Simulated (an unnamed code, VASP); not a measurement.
## One calculation of B3Ru, two programs

```
B Ru
1.0
     0.00000    2.55393    2.55393
     2.55393    0.00000    2.55393
     2.55393    2.55393    0.00000
B Ru
3 1
Cartesian
  1.2770 1.2770 1.2770
  3.8309 3.8309 3.8309
  2.5539 2.5539 2.5539
  0.0000 0.0000 0.0000
```

Change from the starting cell: species swapped into the V3Mo type (Fm-3m, No. 225).

Alike in both runs: task single point; functional PBE; k mesh 6 × 6 × 6; occupations gaussian, width 0.1 eV; collinear spin.

|  | VASP | unnamed code |
| --- | --- | --- |
| version | VASP 6.6.1 | unnamed code |
| potentials or method | VASP PAW PBE potentials, release 64 (B, Ru_pv) | scalar-relativistic, plane waves, PAW |
| plane-wave cutoff (eV) | 500 | 420 |
| valence electrons in the cell | 23 | 25 |

```tsv
	VASP	unnamed code	unnamed code less VASP
gap on the k mesh at the Fermi level (eV)	none	none	-
pressure (GPa)	0.0	0.0	-0.02
net moment per atom (μB)	0.00	0.00	0.000
```

A gap of «none» marks a metal or a gap that the smearing closes. VASP's potentials hold 23 valence electrons a cell and the unnamed code's 25, so a difference there can come from the potentials and not from the codes. The unnamed code's warnings: seeded moment not kept.

How long it took:

|  | VASP | unnamed code |
| --- | --- | --- |
| wall time | not given | 2.5 s |
| run on | 1 core | 1 thread |
| processor | Intel Xeon 8259CL | Arm Neoverse V1 |
| launch command | `mpirun -np 1 vasp_std > vasp.out` | `dft run input.yaml --threads 1 --pin off --max-ram 2560MiB --backend cpu --events-out ev --progress --plain --runs-dir out` |

Each time is that of a single run on a shared host, so it is rough. A time includes anything else that the run computed. The unnamed code was a development build.
